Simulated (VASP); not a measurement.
A run of VASP 6.6.1 is set up as follows.

Contents of INCAR:

```
ALGO = Normal
EDIFF = 1E-6
ENCUT = 500
GGA = PE
GGA_COMPAT = F
ISIF = 2
ISMEAR = 0
LASPH = T
LCHARG = T
LELF = T
LREAL = F
LVHAR = T
LWAVE = F
NBANDS = 35
NELM = 120
PREC = Accurate
SIGMA = 0.1
```

KPOINTS

```
k-points
0
Gamma
  6 6 2
```

File POSCAR:

```
AlGa3Sb2
1.0
    4.2995892961      0.0000000000      0.0000000000
   -2.1497946480      3.7235535562      0.0000000000
    0.0000000000      0.0000000000      8.8242928606
Al Ga Sb
1 3 2
Direct
    0.3333333333      0.6666666667      0.5819431064
    0.6666666667      0.3333333333      0.4275907579
    0.6666666667      0.3333333333      0.0851618613
    0.3333333333      0.6666666667      0.9269981085
    0.0000000000      0.0000000000      0.7327281411
    0.0000000000      0.0000000000      0.2455780348
```

Potentials or basis: VASP PAW PBE potentials, release 64 (Al, Ga_d, Sb).

The run is started by

```console
$ cat potpaw_PBE.64/Al/POTCAR potpaw_PBE.64/Ga_d/POTCAR potpaw_PBE.64/Sb/POTCAR > POTCAR
$ mpirun -np 1 vasp_std > vasp.out
```

**Question.** What does it give for the band gap on the k mesh?

**Answer.** Zero (bands 26 and 27 overlap by 3.18 eV).

**Question.** Estimate the pressure.

**Answer.** 0.2 GPa.

**Question.** Estimate the largest force.

**Answer.** 0.169 eV/Å.

Forces on the atoms (eV/Å):
```
Al   0.000  0.000 -0.085
Ga   0.000  0.000  0.058
Ga   0.000  0.000 -0.169
Ga   0.000  0.000  0.081
Sb   0.000  0.000  0.064
Sb   0.000  0.000  0.052
```

Caveat: spin-orbit coupling is left out, which moves the levels of the heavy elements.

The PBE single point behind this (6 atoms in its input) took 2.1 min of wall time on one MPI rank of Intel Xeon 8481C. The host was shared with other jobs.
